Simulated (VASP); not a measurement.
Write the native input for VASP 6.6.1 that does the following.

```
Task                   : relaxation of cell and atoms
Functional             : PBE
Potentials or basis    : VASP PAW PBE potentials, release 64 (Sr_sv, Ti_sv, O)
Cutoff                 : 600 eV
k mesh                 : 8 × 8 × 8
Occupations            : gaussian, width 0.02 eV
Spin                   : no spin polarisation
Dipole correction      : no
Further INCAR settings : ALGO = Normal; EDIFF = 1e-07; IBRION = 2; EDIFFG = -0.01; NSW = 100; ISIF = 3
```

The structure of SrTiO3 lies in POSCAR:

```
SrTiO3
1.0
   -2.7797492264      2.7797492264      3.9371791772
    2.7797492264     -2.7797492264      3.9371791772
    2.7797492264      2.7797492264     -3.9371791772
Sr Ti O
2 2 6
Direct
    0.7500000000      0.2500000000      0.5000000000
    0.2500000000      0.7500000000      0.5000000000
    0.0000000000      0.0000000000      0.0000000000
    0.5000000000      0.5000000000      0.0000000000
    0.2500000000      0.2500000000      0.0000000000
    0.7500000000      0.7500000000      0.0000000000
    0.7349334454      0.2349334454      0.9698668908
    0.2349334454      0.2650665546      0.5000000000
    0.2650665546      0.7650665546      0.0301331092
    0.7650665546      0.7349334454      0.5000000000
```

These files were run (other wordings do the same):

INCAR

```
ALGO = Normal ; EDIFF = 1E-7
EDIFFG = -0.01 ; ENCUT = 600
GGA = PE ; IBRION = 2
ISIF = 3 ; ISMEAR = 0
LASPH = T ; LCHARG = F
LREAL = F ; LWAVE = F
NELM = 60 ; NSW = 100
PREC = Accurate ; SIGMA = 0.02
```

KPOINTS

```
k-points
0
Gamma
  8 8 8
```

Potentials or basis: VASP PAW PBE potentials, release 64 (Sr_sv, Ti_sv, O).

Command:

```console
$ cat potpaw_PBE.64/Sr_sv/POTCAR potpaw_PBE.64/Ti_sv/POTCAR potpaw_PBE.64/O/POTCAR > POTCAR
$ mpirun -np 1 vasp_std > vasp.out
```

Results of the run:

The relaxed volume is 12.21 Å³/atom. The relaxed cell is a = 5.573 Å, b = 5.573 Å, c = 5.573 Å, α = 120.15°, β = 120.15°, γ = 89.75°, the space group after relaxing (to 0.1 Å) is I4/mcm (No. 140) and the energy gained by relaxing is 0.3 meV/atom. The ionic steps are 16, the pressure after relaxing is 0.0 GPa and the band gap on the k mesh is 1.88 eV.

Wall time 2.7 h on 1 thread of Oxide Virtual Turin-like Processor, with other jobs on the host, peak memory 0.55 GiB.
